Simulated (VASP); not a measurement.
A run of VASP 6.6.1 is set up as follows.

The input POSCAR:

```
C
1.0
    2.4562280000      0.0000000000      0.0000000000
   -1.2281140000      2.1271550000      0.0000000000
    0.0000000000      0.0000000000     24.1339600000
C
4
Direct
    0.0000000000      0.0000000000      0.5704690000
    0.0000000000      0.0000000000      0.4295310000
    0.3333333333      0.6666666667      0.4295250000
    0.6666666667      0.3333333333      0.5704750000
```

Contents of INCAR.step1:

```
PREC = Accurate ; ENCUT = 660
ISMEAR = 1 ; SIGMA = 0.1
LREAL = F ; LASPH = T
NELM = 120 ; NBANDS = 16
GGA = PE ; ALGO = Normal
EDIFF = 1E-5 ; LWAVE = T
LCHARG = F ; GGA_COMPAT = F
```

INCAR.step2

```
PREC = Accurate ; ENCUT = 660
EDIFF = 1E-6 ; ISMEAR = 1
SIGMA = 0.1 ; LREAL = F
LASPH = T ; NELM = 120
ALGO = Normal ; ISIF = 2
LWAVE = F ; LCHARG = F
METAGGA = R2SCAN ; LMIXTAU = T
NBANDS = 16 ; ISTART = 1
GGA_COMPAT = F
```

Contents of KPOINTS:

```
Automatic mesh
0
Gamma
  11 11 1
```

Potentials or basis: VASP PAW PBE potentials, release 64 (C).

Launch:

```sh
$ cat potpaw_PBE.64/C/POTCAR > POTCAR
$ cp INCAR.step1 INCAR
$ mpirun -np 1 vasp_std > vasp.out
$ cp INCAR.step2 INCAR
$ mpirun -np 1 vasp_std > vasp.out
```

Estimate the largest force.

0.016 eV/Å.

Forces in eV/Å, atoms in the order of the input:
```
C    0.000  0.000  0.016
C    0.000  0.000 -0.016
C    0.000  0.000 -0.015
C    0.000  0.000  0.015
```

Caveat: there is no dipole correction, which matters where the two faces differ; the PAW data sets were made with another functional, which shifts forces and pressure a little.

Run time: the r2SCAN single point behind this (4 atoms in its input) took 6 min on one MPI rank of Intel Xeon 8481C. The host was shared with other jobs.
